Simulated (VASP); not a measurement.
# LiNbO3 (R-3c) in VASP: a series of runs

Aim: see how the results for LiNbO3 move with the level of theory and the settings. Levels: PBE, PBEsol. Tasks: single point.

Everything below comes from runs of VASP 6.6.1. Logs are shortened: lines on timing, memory, paths and dates and some standing lists are left out, and cuts for length are marked.

## Step 1: The cell of the first run

It takes space group R-3c (No. 167, trigonal). Conventional cell: a = 5.033 Å, b = 5.033 Å, c = 13.223 Å, α = 90.00°, β = 90.00°, γ = 120.00°. Li (site symmetry 32) has 3 O at 1.88 Å within 2.5 Å. Within 2.6 Å of Nb (site symmetry -3) lie 6 O at 1.93 Å. O (site symmetry 2) has 1 Li at 1.88 Å and 2 Nb at 1.93 Å within 2.5 Å.

## Step 2: Single point, PBE

File INCAR:

```
  PREC = Accurate
  ENCUT = 750
  EDIFF = 1E-6
  ISMEAR = 0
  SIGMA = 0.05
  LREAL = F
  LASPH = T
  NELM = 120
  ALGO = Normal
  ISIF = 2
  LWAVE = F
  LCHARG = F
  GGA = PE
  NBANDS = 45
  GGA_COMPAT = F
```

File KPOINTS:

```
regular mesh
0
Gamma
  6 6 6
```

File POSCAR:

```
LiNbO3
1.0
   -2.5164587547      4.3586344182      0.0000000000
   -5.0329175094      0.0000000000      0.0000000000
   -2.5164587547      1.4528781394      4.4077130019
Li Nb O
2 2 6
Direct
    0.7500000000      0.7500000000      0.7500000000
    0.2500000000      0.2500000000      0.2500000000
    0.0000000000      0.0000000000      0.0000000000
    0.5000000000      0.5000000000      0.5000000000
    0.2500000000      0.8756500000      0.2500000000
    0.6243500000      0.2500000000      0.2500000000
    0.8756500000      0.6243500000      0.2500000000
    0.3756500000      0.7500000000      0.7500000000
    0.7500000000      0.1243500000      0.7500000000
    0.1243500000      0.3756500000      0.7500000000
```

Potentials or basis: VASP PAW PBE potentials, release 64 (Li_sv, Nb_sv, O).

The run is started by

```bash
$ cat potpaw_PBE.64/Li_sv/POTCAR potpaw_PBE.64/Nb_sv/POTCAR potpaw_PBE.64/O/POTCAR > POTCAR
$ mpirun -np 1 vasp_std > vasp.out
```

OUTCAR:

```text
PREC = Accurate
   ENCUT = 750
   EDIFF = 1E-6
   ISMEAR = 0
   LREAL = F
   LASPH = T
   NELM = 120
   ISIF = 2
   GGA = PE

 ion  position               nearest neighbor table
   1  0.750  0.750  0.750-   8 1.88  10 1.88   9 1.88
   2  0.250  0.250  0.250-   6 1.88   7 1.88   5 1.88
   3  0.000  0.000  0.000-   5 1.93   9 1.93   8 1.93   6 1.93   7 1.93  10 1.93
   4  0.500  0.500  0.500-   5 1.93   9 1.93   7 1.93  10 1.93   6 1.93   8 1.93
   5  0.250  0.876  0.250-   2 1.88   3 1.93   4 1.93
   6  0.624  0.250  0.250-   2 1.88   3 1.93   4 1.93
   7  0.876  0.624  0.250-   2 1.88   4 1.93   3 1.93
   8  0.376  0.750  0.750-   1 1.88   3 1.93   4 1.93
   9  0.750  0.124  0.750-   1 1.88   3 1.93   4 1.93
  10  0.124  0.376  0.750-   1 1.88   4 1.93   3 1.93

  LATTYP: Found a trigonal (rhomboedric) cell.
 ALAT       =     5.2793326717
 COS(alpha) =     0.5455861393

  Lattice vectors:

 A1 = (   0.0000000000,  -2.9057562788,   4.4077130019)
 A2 = (   2.5164587547,   1.4528781394,   4.4077130019)
 A3 = (  -2.5164587547,   1.4528781394,   4.4077130019)

Analysis of symmetry for initial positions (statically):
=====================================================================
 Subroutine PRICEL returns:
 Original cell was already a primitive cell.

 Routine SETGRP: Setting up the symmetry group for a
 trigonal (rhombohedral) supercell.

 Subroutine GETGRP returns: Found 12 space group operations
 (whereof  6 operations were pure point group operations)
 out of a pool of 12 trial point group operations.

The static configuration has the point symmetry S_6 .
 The point group associated with its full space group is D_3d.

Analysis of symmetry for dynamics (positions and initial velocities):
=====================================================================
 Subroutine PRICEL returns:
 Original cell was already a primitive cell.

 Routine SETGRP: Setting up the symmetry group for a
 trigonal (rhombohedral) supercell.

 Subroutine GETGRP returns: Found 12 space group operations
 (whereof  6 operations were pure point group operations)
 out of a pool of 12 trial point group operations.

The dynamic configuration has the point symmetry S_6 .
 The point group associated with its full space group is D_3d.

 Subroutine INISYM returns: Found 12 space group operations
 (whereof  6 operations are pure point group operations),
 and found     1 'primitive' translations

----------------------------------------------------------------------------------------

                                     Primitive cell

  volume of cell :      96.6904

  direct lattice vectors                    reciprocal lattice vectors
    -2.516458755  4.358634418  0.000000000     0.000000000  0.229429657 -0.075625009
    -5.032917509  0.000000000  0.000000000    -0.198691911 -0.114714829 -0.075625009
    -2.516458755  1.452878139  4.407713002     0.000000000  0.000000000  0.226875026

  length of vectors
     5.032917509  5.032917509  5.279332672     0.241572162  0.241572162  0.226875026

  position of ions in fractional coordinates (direct lattice)
     0.750000000  0.750000000  0.750000000
     0.250000000  0.250000000  0.250000000
     0.000000000  0.000000000  0.000000000
     0.500000000  0.500000000  0.500000000
     0.250000000  0.875650000  0.250000000
     0.624350000  0.250000000  0.250000000
     0.875650000  0.624350000  0.250000000
     0.375650000  0.750000000  0.750000000
     0.750000000  0.124350000  0.750000000
     0.124350000  0.375650000  0.750000000

  ion indices of the primitive-cell ions
   primitive index   ion index
                 1           1
                 2           2
                 3           3
                 4           4
                 5           5
                 6           6
                 7           7
                 8           8
                 9           9
                10          10

----------------------------------------------------------------------------------------

 KPOINTS: regular mesh

Automatic generation of k-mesh.
 Grid dimensions read from file:
 generate k-points for:    6    6    6

 Generating k-lattice:

  Cartesian coordinates                     Fractional coordinates (reciprocal lattice)
     0.000000000  0.038238276 -0.012604168     0.166666667  0.000000000 -0.000000000
    -0.033115319 -0.019119138 -0.012604168     0.000000000  0.166666667 -0.000000000
     0.000000000  0.000000000  0.037812504     0.000000000  0.000000000  0.166666667

  Length of vectors
     0.040262027  0.040262027  0.037812504

  Shift w.r.t. Gamma in fractional coordinates (k-lattice)
     0.000000000  0.000000000  0.000000000

 Subroutine IBZKPT returns following result:
 ===========================================

 Found     32 irreducible k-points:

 Following reciprocal coordinates:
            Coordinates               Weight
  0.000000  0.000000  0.000000      1.000000
  0.166667  0.000000 -0.000000      6.000000
  0.333333  0.000000 -0.000000      6.000000
  0.500000  0.000000 -0.000000      3.000000
  0.166667  0.166667 -0.000000      6.000000
  0.333333  0.166667 -0.000000     12.000000
[... 16 lines left out ...]
 -0.166667  0.500000  0.166667     12.000000
 -0.333333 -0.333333  0.166667      6.000000
 [... further k-points ...]
   k-points           NKPTS =     32   k-points in BZ     NKDIM =     32   number of bands    NBANDS=     45
   number of dos      NEDOS =    301   number of ions     NIONS =     10
   total plane-waves  NPLWV = 110592
   dimension x,y,z NGX =    48 NGY =   48 NGZ =   48
   dimension x,y,z NGXF=    96 NGYF=   96 NGZF=   96
   ions per type =               2   2   6
   NGX,Y,Z   is equivalent  to a cutoff of  15.86, 15.86, 15.12 a.u.
   NGXF,Y,Z  is equivalent  to a cutoff of  31.71, 31.71, 30.23 a.u.
 SYSTEM =  unknown system
   PREC   = accura    normal or accurate (medium, high low for compatibility)
   ISTART =      0    job   : 0-new  1-cont  2-samecut
   ICHARG =      2    charge: 1-file 2-atom 10-const
   ISPIN  =      1    spin polarized calculation?
   LNONCOLLINEAR =      F non collinear calculations
   LSORBIT =      F    spin-orbit coupling
   LASPH  =      T    aspherical Exc in radial PAW
   ENCUT  =  750.0 eV  55.12 Ry    7.42 a.u.  11.24 11.24 11.79*2*pi/ulx,y,z
   NELM   =    120;   NELMIN=  2; NELMDL= -5     # of ELM steps
   EDIFF  = 0.1E-05   stopping-criterion for ELM
   LREAL  =      F    real-space projection
   EDIFFG = 0.1E-04   stopping-criterion for IOM
   NSW    =      0    number of steps for IOM
   IBRION =     -1    ionic relax: 0-MD 1-quasi-New 2-CG
   NFREE  =      0    steps in history (QN), initial steepest desc. (CG)
   ISIF   =      2    stress and relaxation
   ISYM   =      2    0-nonsym 1-usesym 2-fastsym
   POTIM  = 0.5000    time-step for ionic-motion
   TEBEG  =    0.0;   TEEND  =   0.0 temperature during run
   PSTRESS=    0.0 pullay stress
   NELECT =      68.0000    total number of electrons
   NUPDOWN=      -1.0000    fix difference up-down
   EMIN   =  10.00;   EMAX   =-10.00  energy-range for DOS
   EFERMI =   0.00;   METHOD = LEGACY
   ISMEAR =     0;   SIGMA  =   0.05  broadening in eV -4-tet -1-fermi 0-gaus
   EFERMI_NEDOS =   21; number of points for ismear=-14 and -15
   IALGO  =     38    algorithm
   IMIX   =      4    mixing-type and parameters
     AMIX     =   0.40;   BMIX     =  1.00
     AMIX_MAG =   1.60;   BMIX_MAG =  1.00
  volume/ion in A,a.u.               =       9.67        65.25
  Fermi-wavevector in a.u.,A,eV,Ry     =   1.455850  2.751157 28.837535  2.119499
  Thomas-Fermi vector in A             =   2.572837
   LORBIT       =      0    0 simple, 1 ext, 2 COOP (PROOUT), +10 PAW based schemes
   GGA     = PE    functional components
   LHFCALC =     F    Hartree Fock is set to
   AEXX    =    0.0000 exact exchange contribution
   IVDW    =     0    specifies the selected vdW correction
   LEPSILON=     F    determine dielectric tensor
   LRPA    =     F    only Hartree local field effects (RPA)
 non-spin polarized calculation
 Gauss-broadening in eV      SIGMA  =   0.05
  energy-cutoff  :      750.00
  volume of cell :       96.69
 maximum number of plane-waves:      4526
 NGX is ok and might be reduce to    48

 number of electron      67.9999992 magnetization

 Free energy of the ion-electron system (eV)
  ---------------------------------------------------
  ext. energy  EPLUGINS =         0.00000000
  ---------------------------------------------------
  free energy    TOTEN  =       -78.92272121 eV

  energy without entropy =      -78.92272121  energy(sigma->0) =      -78.92272121

 E-fermi :   5.0394     XC(G=0): -11.2912

 val. band max:        4.6355363688   @ k =   0.0000   0.0000   0.0000
 cond. band min:       7.5034738775   @ k =   0.5000   0.5000  -0.0000
 fundamental gap:      2.8679375088
 Fermi energy:         5.0394132356

 k-point     1 :       0.0000    0.0000    0.0000
  band No.  band energies     occupation
      1     -49.4369      2.00000
      2     -49.4108      2.00000
      3     -37.9722      2.00000
      4     -37.9688      2.00000
      5     -25.8541      2.00000
      6     -25.8541      2.00000
[... 37 lines left out ...]
     44      16.1103      0.00000
     45      16.4519      0.00000

 k-point     2 :       0.1667    0.0000   -0.0000
  band No.  band energies     occupation
      1     -49.4351      2.00000
      2     -49.4125      2.00000
      3     -37.9720      2.00000
      4     -37.9690      2.00000
      5     -25.8391      2.00000
      6     -25.8380      2.00000
[... 37 lines left out ...]
     44      15.9713      0.00000
     45      16.3764      0.00000

 k-point     3 :       0.3333    0.0000   -0.0000
  band No.  band energies     occupation
      1     -49.4303      2.00000
      2     -49.4173      2.00000
      3     -37.9715      2.00000
      4     -37.9697      2.00000
      5     -25.7966      2.00000
      6     -25.7934      2.00000
[... 37 lines left out ...]
     44      15.6210      0.00000
     45      15.7643      0.00000

 k-point     4 :       0.5000    0.0000   -0.0000
  band No.  band energies     occupation
      1     -49.4237      2.00000
      2     -49.4237      2.00000
      3     -37.9706      2.00000
      4     -37.9706      2.00000
      5     -25.7348      2.00000
      6     -25.7348      2.00000
[... 901 lines left out ...]
     44      15.2046      0.00000
     45      15.5574      0.00000

 k-point    23 :      -0.1667    0.5000    0.1667
  band No.  band energies     occupation
      1     -49.4237      2.00000
      2     -49.4237      2.00000
      3     -37.9706      2.00000
      4     -37.9706      2.00000
      5     -25.8549      2.00000
      6     -25.8546      2.00000
[... 37 lines left out ...]
     44      15.0310      0.00000
     45      15.3980      0.00000

 k-point    24 :      -0.3333   -0.3333    0.1667
  band No.  band energies     occupation
      1     -49.4275      2.00000
      2     -49.4200      2.00000
      3     -37.9712      2.00000
      4     -37.9700      2.00000
      5     -25.8614      2.00000
      6     -25.8522      2.00000
[... 37 lines left out ...]
     44      15.2810      0.00000
     45      15.2860      0.00000

 [... further k-points ...]

------------------------ aborting loop because EDIFF is reached ----------------------------------------

  FORCE on cell =-STRESS in cart. coord.  units (eV):
  Direction    XX          YY          ZZ          XY          YZ          ZX
  --------------------------------------------------------------------------------------
  -------------------------------------------------------------------------------------
  Total       16.4629072     16.4629072     16.0580525     -0.0000000      0.0000000     -0.0000000
  in kB      272.7932048    272.7932048    266.0846918     -0.0000000      0.0000000     -0.0000000
  external PRESSURE =     270.5570338 kB  Pullay stress =       0.0000000 kB

 VOLUME and BASIS-vectors are now :
 -----------------------------------------------------------------------------
  energy-cutoff  :      750.00
  volume of cell :       96.69
      direct lattice vectors                 reciprocal lattice vectors
    -2.516458755  4.358634418  0.000000000     0.000000000  0.229429657 -0.075625009
    -5.032917509  0.000000000  0.000000000    -0.198691911 -0.114714829 -0.075625009
    -2.516458755  1.452878139  4.407713002     0.000000000  0.000000000  0.226875026

 POSITION                                       TOTAL-FORCE (eV/Angst)
 -----------------------------------------------------------------------------------
     -7.54938      4.35863      3.30578        -0.000000     -0.000000      0.000000
     -2.51646      1.45288      1.10193        -0.000000     -0.000000     -0.000000
      0.00000      0.00000      0.00000        -0.000000     -0.000000      0.000000
     -5.03292      2.90576      2.20386        -0.000000     -0.000000      0.000000
     -5.66530      1.45288      1.10193        -0.680030     -0.000000     -0.000000
     -3.45850      3.08453      1.10193         0.340015     -0.588923     -0.000000
     -5.97495      4.17986      1.10193         0.340015      0.588923     -0.000000
     -6.60734      2.72698      3.30578        -0.340015      0.588923      0.000000
     -4.40053      4.35863      3.30578         0.680030     -0.000000      0.000000
     -4.09088      1.63165      3.30578        -0.340015     -0.588923      0.000000
 -----------------------------------------------------------------------------------
    total drift:                               -0.000000      0.000000      0.000000

  FREE ENERGIE OF THE ION-ELECTRON SYSTEM (eV)
  ---------------------------------------------------
  free  energy   TOTEN  =       -78.9227212107 eV

  energy  without entropy=      -78.9227212107  energy(sigma->0) =      -78.92272121
```

Wall time 11 min (1 thread of Oxide Virtual Turin-like, shared host); peak memory 0.38 GiB.

Results:

```yaml
Free_energy: -78.9227 eV
Pressure: 27.1 GPa
Largest_force: 0.680 eV/Å
Band_gap_on_the_k_mesh: 2.87 eV (least direct gap 2.93 eV)
```

Forces in eV/Å, atoms in the order of the input:
```
Li   0.000  0.000  0.000
Li   0.000  0.000  0.000
Nb   0.000  0.000  0.000
Nb   0.000  0.000  0.000
O   -0.680  0.000  0.000
O    0.340 -0.589  0.000
O    0.340  0.589  0.000
O   -0.340  0.589  0.000
O    0.680  0.000  0.000
O   -0.340 -0.589  0.000
```

Caveat: the cell stands under pressure. A hybrid or GW would open this gap; PBE tends to underestimate it.

(Continued in part 2 of 2.)
